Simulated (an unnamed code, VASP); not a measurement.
## BaAg2F6 in VASP and in the unnamed code

Contents of INCAR:

```
SYSTEM = BaAg2F6
PREC     = Accurate       ! precision mode
ENCUT    = 600            ! plane-wave cutoff, eV
EDIFF    = 1E-6           ! SCF threshold, eV
ISMEAR   = 0              ! smearing method
SIGMA    = 0.1            ! smearing width, eV
LREAL    = .FALSE.        ! projectors in reciprocal space
LASPH    = .TRUE.         ! aspherical terms in the spheres
NELM     = 120            ! most SCF steps
ALGO     = Normal         ! electronic algorithm
ISIF     = 2              ! what is computed and relaxed
LWAVE    = .FALSE.        ! write WAVECAR
LCHARG   = .FALSE.        ! write CHGCAR
GGA      = PE             ! functional
NBANDS   = 47             ! bands
GGA_COMPAT= .FALSE.
```

Contents of KPOINTS:

```
regular mesh
0
G
  4 4 4
  0 0 0
```

File POSCAR:

```
BaAg2F6
1.0
    6.0864713000      0.0000000000      0.0000000000
    3.0157749000      5.3454666000      0.0000000000
    3.0373115000      1.6781775000      5.0977786000
Ba Ag F
1 2 6
Direct
    0.4914850000      0.4796360000      0.5202460000
    0.2484690000      0.2513220000      0.2498750000
    0.7522360000      0.7496600000      0.7485620000
    0.5420080000      0.0610680000      0.4290690000
    0.9266330000      0.4637100000      0.1013960000
    0.4694190000      0.5573190000      0.9261100000
    0.4900610000      0.0447050000      0.9516000000
    0.0600720000      0.9164440000      0.5464290000
    0.0196190000      0.4761360000      0.5267120000
```

Input for the unnamed code:

```yaml
crystal:
  lattice:
    - [6.0864713, 0.0, 0.0]
    - [3.0157749, 5.3454666, 0.0]
    - [3.0373115, 1.6781775, 5.0977786]
  atoms:
    - { symbol: Ba, position: [0.491485, 0.479636, 0.520246] }
    - { symbol: Ag, position: [0.248469, 0.251322, 0.249875] }
    - { symbol: Ag, position: [0.752236, 0.74966, 0.748562] }
    - { symbol: F, position: [0.542008, 0.061068, 0.429069] }
    - { symbol: F, position: [0.926633, 0.46371, 0.101396] }
    - { symbol: F, position: [0.469419, 0.557319, 0.92611] }
    - { symbol: F, position: [0.490061, 0.044705, 0.9516] }
    - { symbol: F, position: [0.060072, 0.916444, 0.546429] }
    - { symbol: F, position: [0.019619, 0.476136, 0.526712] }
basis:
  ecutwfc: 420
kpoints:
  mp_grid: { grid: [4, 4, 4] }
hamiltonian:
  xc: pbe
scf:
  occupations: { method: gaussian, width: 0.1 }
  lower_state_search: "off"
output:
  forces: true
  stress: true
  eigenvalues: true
```

Change from the starting cell: relaxed end of: relaxed end of: species swapped into the NaW2O6 type (Fm-3m, No. 225).

Alike in both runs: task single point; functional PBE; k mesh 4 × 4 × 4; occupations gaussian, width 0.1 eV; no spin polarisation.

|  | VASP | unnamed code |
| --- | --- | --- |
| version | VASP 6.6.1 | unnamed code |
| potentials or method | VASP PAW PBE potentials, release 64 (Ba_sv, Ag, F) | scalar-relativistic, plane waves, PAW |
| plane-wave cutoff (eV) | 600 | 420 |
| valence electrons in the cell | 74 | 90 |

```tsv
	VASP	unnamed code	unnamed code less VASP
gap on the k mesh at the Fermi level (eV)	none	none	-
pressure (GPa)	0.0	0.0	0.00
traceless stress, the component that is largest in VASP (GPa)	0.11	0.02	-0.084
rms of the force components (eV/Å)	0.035	0.011	-0.0238
```

Atom by atom the forces differ by 0.030 eV/Å (rms over components). A gap of «none» marks a metal or a gap that the smearing closes. VASP's potentials hold 74 valence electrons a cell and the unnamed code's 90, so a difference there can come from the potentials and not from the codes.

Neither program's run includes spin-orbit coupling.

Run times:

|  | VASP | unnamed code |
| --- | --- | --- |
| wall time | not given | 7.3 s |
| run on | 1 core | 4 threads |
| processor | Intel Xeon 8259CL | Arm Neoverse V1 |
| launch command | `mpirun -np 1 vasp_std > vasp.out` | `dft run input.yaml --threads 4 --pin off --max-ram 8192MiB --backend cpu --events-out ev --progress --plain --runs-dir out` |

Each time is that of a single run on a host shared with other jobs, which can slow it. A time includes anything else that the run computed. The unnamed code was a development build.
